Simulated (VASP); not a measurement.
# ZrTi2B3 in VASP: notebook, part 2 of 2

VASP 6.6.1.

### Step 5. Single point, PBE

This run uses another cell than the first one, of 25.44 Å³/atom.

Input file INCAR:

```
  ALGO = Normal
  EDIFF = 1E-6
  ENCUT = 500
  GGA = PE
  GGA_COMPAT = False
  ISIF = 2
  ISMEAR = 0
  LASPH = True
  LCHARG = False
  LREAL = False
  LWAVE = False
  NBANDS = 32
  NELM = 120
  PREC = Accurate
  SIGMA = 0.2
```

Input file KPOINTS:

```
k-points
0
Gamma
  5 5 3
```

Input file POSCAR:

```
ZrTi2B3
1.0
    4.7934360692      0.0000000000      0.0000000000
   -2.3967180346      4.1512374073      0.0000000000
    0.0000000000      0.0000000000      7.6711493875
Zr Ti B
1 2 3
Direct
    0.0000000000      0.0000000000      0.5000000000
    0.3333333333      0.6666666667      0.5000000000
    0.6666666667      0.3333333333      0.5000000000
    0.0000000000      0.0000000000      0.7939630843
    0.0000000000      0.0000000000      0.2060369157
    0.0000000000      0.0000000000      0.0000000000
```

Potentials or basis: VASP PAW PBE potentials, release 64 (Zr_sv, Ti_sv, B).

Launch:

```bash
> cat potpaw_PBE.64/Zr_sv/POTCAR potpaw_PBE.64/Ti_sv/POTCAR potpaw_PBE.64/B/POTCAR > POTCAR
> mpirun -np 1 vasp_std > vasp.out
```

OUTCAR:

```text
EDIFF = 1E-6
   ENCUT = 500
   GGA = PE
   ISIF = 2
   ISMEAR = 0
   LASPH = True
   LREAL = False
   NELM = 120
   PREC = Accurate

 ion  position               nearest neighbor table
   1  0.000  0.000  0.500-   4 2.26   5 2.26   2 2.77   3 2.77   2 2.77   3 2.77   3 2.77   2 2.77

   2  0.333  0.667  0.500-   3 2.77   1 2.77   3 2.77   1 2.77   1 2.77   3 2.77
   3  0.667  0.333  0.500-   2 2.77   1 2.77   2 2.77   1 2.77   1 2.77   2 2.77
   4  0.000  0.000  0.794-   6 1.58   1 2.26
   5  0.000  0.000  0.206-   6 1.58   1 2.26
   6  0.000  0.000  0.000-   4 1.58   5 1.58

  LATTYP: Found a hexagonal cell.
 ALAT       =     4.7934360692
 C/A-ratio  =     1.6003445705

  Lattice vectors:

 A1 = (   4.7934360692,   0.0000000000,   0.0000000000)
 A2 = (  -2.3967180346,   4.1512374073,   0.0000000000)
 A3 = (   0.0000000000,   0.0000000000,   7.6711493875)

Analysis of symmetry for initial positions (statically):
=====================================================================
 Subroutine PRICEL returns:
 Original cell was already a primitive cell.

 Routine SETGRP: Setting up the symmetry group for a
 hexagonal supercell.

 Subroutine GETGRP returns: Found 24 space group operations
 (whereof 24 operations were pure point group operations)
 out of a pool of 24 trial point group operations.

The static configuration has the point symmetry D_6h.

Analysis of symmetry for dynamics (positions and initial velocities):
=====================================================================
 Subroutine PRICEL returns:
 Original cell was already a primitive cell.

[... 115 lines left out ...]
   ISMEAR =     0;   SIGMA  =   0.20  broadening in eV -4-tet -1-fermi 0-gaus
   EFERMI_NEDOS =   21; number of points for ismear=-14 and -15
   IALGO  =     38    algorithm
   IMIX   =      4    mixing-type and parameters
     AMIX     =   0.40;   BMIX     =  1.00
     AMIX_MAG =   1.60;   BMIX_MAG =  1.00
  volume/ion in A,a.u.               =      25.44       171.68
  Fermi-wavevector in a.u.,A,eV,Ry     =   1.089559  2.058968 16.151999  1.187138
  Thomas-Fermi vector in A             =   2.225765
   LORBIT       =      0    0 simple, 1 ext, 2 COOP (PROOUT), +10 PAW based schemes
   GGA     = PE    functional components
   LHFCALC =     F    Hartree Fock is set to
   AEXX    =    0.0000 exact exchange contribution
   IVDW    =     0    specifies the selected vdW correction
   LEPSILON=     F    determine dielectric tensor
   LRPA    =     F    only Hartree local field effects (RPA)
 non-spin polarized calculation
 Gauss-broadening in eV      SIGMA  =   0.20
  energy-cutoff  :      500.00
  volume of cell :      152.65
 maximum number of plane-waves:      3894
 NGX is ok and might be reduce to    36

 number of electron      45.0000005 magnetization

 Free energy of the ion-electron system (eV)
  ---------------------------------------------------
  ext. energy  EPLUGINS =         0.00000000
  ---------------------------------------------------
  free energy    TOTEN  =       -34.79953679 eV

  energy without entropy =      -34.67221787  energy(sigma->0) =      -34.73587733

 E-fermi :   1.6061     XC(G=0):  -7.9765

 val. band max:        1.6025869699   @ k =   0.0000   0.0000   0.3333
 cond. band min:       1.6854202968   @ k =   0.4000  -0.0000   0.3333
 fundamental gap:      0.0828333269
 Fermi energy:         1.6061046936

 k-point     1 :       0.0000    0.0000    0.0000
  band No.  band energies     occupation
      1     -55.4738      2.00000
      2     -55.3663      2.00000
      3     -45.8185      2.00000
      4     -31.9374      2.00000
      5     -31.8470      2.00000
      6     -31.7729      2.00000
[... 339 lines left out ...]
     31       4.0837      0.00000
     32       4.4396      0.00000

------------------------ aborting loop because EDIFF is reached ----------------------------------------

  FORCE on cell =-STRESS in cart. coord.  units (eV):
  Direction    XX          YY          ZZ          XY          YZ          ZX
  --------------------------------------------------------------------------------------
  -------------------------------------------------------------------------------------
  Total       -0.3216379     -0.3216379     -0.1526663      0.0000000      0.0000000      0.0000000
  in kB       -3.3759257     -3.3759257     -1.6023918      0.0000000      0.0000000      0.0000000
  external PRESSURE =      -2.7847477 kB  Pullay stress =       0.0000000 kB

 VOLUME and BASIS-vectors are now :
 -----------------------------------------------------------------------------
  energy-cutoff  :      500.00
  volume of cell :      152.65
      direct lattice vectors                 reciprocal lattice vectors
     4.793436069  0.000000000  0.000000000     0.208618616  0.120446014  0.000000000
    -2.396718035  4.151237407  0.000000000     0.000000000  0.240892029  0.000000000
     0.000000000  0.000000000  7.671149387     0.000000000  0.000000000  0.130358562

 POSITION                                       TOTAL-FORCE (eV/Angst)
 -----------------------------------------------------------------------------------
      0.00000      0.00000      3.83557        -0.000000     -0.000000      0.000000
     -0.00000      2.76749      3.83557        -0.000000     -0.000000      0.000000
      2.39672      1.38375      3.83557         0.000000     -0.000000     -0.000000
      0.00000      0.00000      6.09061        -0.000000      0.000000     -0.017013
      0.00000      0.00000      1.58054        -0.000000     -0.000000      0.017013
      0.00000      0.00000      0.00000        -0.000000     -0.000000      0.000000
 -----------------------------------------------------------------------------------
    total drift:                                0.000000      0.000000     -0.000000

  FREE ENERGIE OF THE ION-ELECTRON SYSTEM (eV)
  ---------------------------------------------------
  free  energy   TOTEN  =       -34.7995367857 eV

  energy  without entropy=      -34.6722178655  energy(sigma->0) =      -34.73587733
```

OSZICAR:

```text
N       E                     dE             d eps       ncg     rms          rms(c)
DAV:   1     0.491226290982E+03    0.49123E+03   -0.21546E+04   640   0.133E+03
DAV:   2     0.198422877270E+02   -0.47138E+03   -0.45446E+03   712   0.417E+02
DAV:   3    -0.350470985306E+02   -0.54889E+02   -0.52250E+02  1104   0.123E+02
DAV:   4    -0.424718391690E+02   -0.74247E+01   -0.73512E+01  1032   0.373E+01
DAV:   5    -0.429720509541E+02   -0.50021E+00   -0.50007E+00   976   0.822E+00    0.230E+01
DAV:   6    -0.530279984743E+02   -0.10056E+02   -0.14487E+02   976   0.465E+01    0.335E+01
DAV:   7    -0.359130668049E+02    0.17115E+02   -0.78980E+01   968   0.471E+01    0.120E+01
DAV:   8    -0.351397104823E+02    0.77336E+00   -0.79622E+00   904   0.125E+01    0.717E+00
DAV:   9    -0.349722924832E+02    0.16742E+00   -0.28554E+00   968   0.993E+00    0.380E+00
DAV:  10    -0.347976745899E+02    0.17462E+00   -0.75190E-01   928   0.425E+00    0.106E+00
DAV:  11    -0.347967953285E+02    0.87926E-03   -0.59916E-02   976   0.965E-01    0.586E-01
DAV:  12    -0.348002748759E+02   -0.34795E-02   -0.19699E-02   824   0.929E-01    0.309E-01
DAV:  13    -0.347993030439E+02    0.97183E-03   -0.28819E-03   968   0.311E-01    0.128E-01
DAV:  14    -0.347994642624E+02   -0.16122E-03   -0.67548E-04   872   0.148E-01    0.476E-02
DAV:  15    -0.347995378360E+02   -0.73574E-04   -0.35470E-04   928   0.104E-01    0.355E-02
DAV:  16    -0.347995351363E+02    0.26997E-05   -0.84096E-05   888   0.519E-02    0.110E-02
DAV:  17    -0.347995365933E+02   -0.14570E-05   -0.68097E-06   712   0.142E-02    0.539E-03
DAV:  18    -0.347995367857E+02   -0.19245E-06   -0.22432E-06   584   0.920E-03
   1 F= -.34799537E+02 E0= -.34735877E+02  d E =-.127319E+00
```

stdout:

```text
POSCAR found type information on POSCAR ZrTiB
 POSCAR found :  3 types and       6 ions
 scaLAPACK will be used
 LDA part: xc-table for (Slater+PW92), standard interpolation
 POSCAR, INCAR and KPOINTS ok, starting setup
 FFT: planning ... GRIDC
 FFT: planning ... GRID_SOFT
 FFT: planning ... GRID
 WAVECAR not read
 entering main loop
```

It took 50 s on 1 thread of Intel Xeon 8481C, shared host; peak memory 0.27 GiB.

Results:

| Property | Result |
| --- | --- |
| Free energy | -34.7995 eV |
| Pressure | -0.3 GPa |
| Largest force | 0.017 eV/Å |
| Band gap on the k mesh | zero (an odd number of electrons rules out a gap without spin polarisation) |

Forces on the atoms (eV/Å):
```
Zr   0.000  0.000  0.000
Ti   0.000  0.000  0.000
Ti   0.000  0.000  0.000
B    0.000  0.000 -0.017
B    0.000  0.000  0.017
B    0.000  0.000  0.000
```

Caveat: an odd number of electrons without spin polarisation forces a metal; a magnetic or distorted state may lie lower.

### Step 6. Overview

| cell | k mesh | gap on the mesh (eV) | pressure (GPa) | largest force (eV/Å) |
| --- | --- | --- | --- | --- |
| a = 4.950, b = 4.950, c = 3.528 Å, angles 90.0, 90.0, 120.0°, 6 atoms, atomic positions A | 4 × 4 × 5 | none | 0.3 | 0.01 |
| a = 5.043, b = 5.043, c = 3.431 Å, angles 90.0, 90.0, 120.0°, 6 atoms, atomic positions B | 4 × 4 × 6 | none | 0.0 | - |
| a = 3.073, b = 3.073, c = 9.737 Å, angles 90.0, 90.0, 120.0°, 6 atoms, atomic positions C | 5 × 5 × 3 | none | 0.2 | 0.02 |
| a = 4.793, b = 4.793, c = 7.671 Å, angles 90.0, 90.0, 120.0°, 6 atoms, atomic positions D | 5 × 5 × 3 | none | -0.3 | 0.02 |

Alike in all rows: task single point; level PBE; potentials or basis VASP PAW PBE potentials, release 64 (Zr_sv, Ti_sv, B); no spin polarisation; cutoff (eV) 500; smearing gaussian 0.2 eV.

Caveats: some runs use coarse meshes; an odd number of electrons without spin polarisation forces a metal; a magnetic or distorted state may lie lower.

Total energies depend on the potentials used, so only differences within one code and one set of settings carry meaning.

The gap in the log of VASP goes by the Fermi energy; the results here count the filled bands.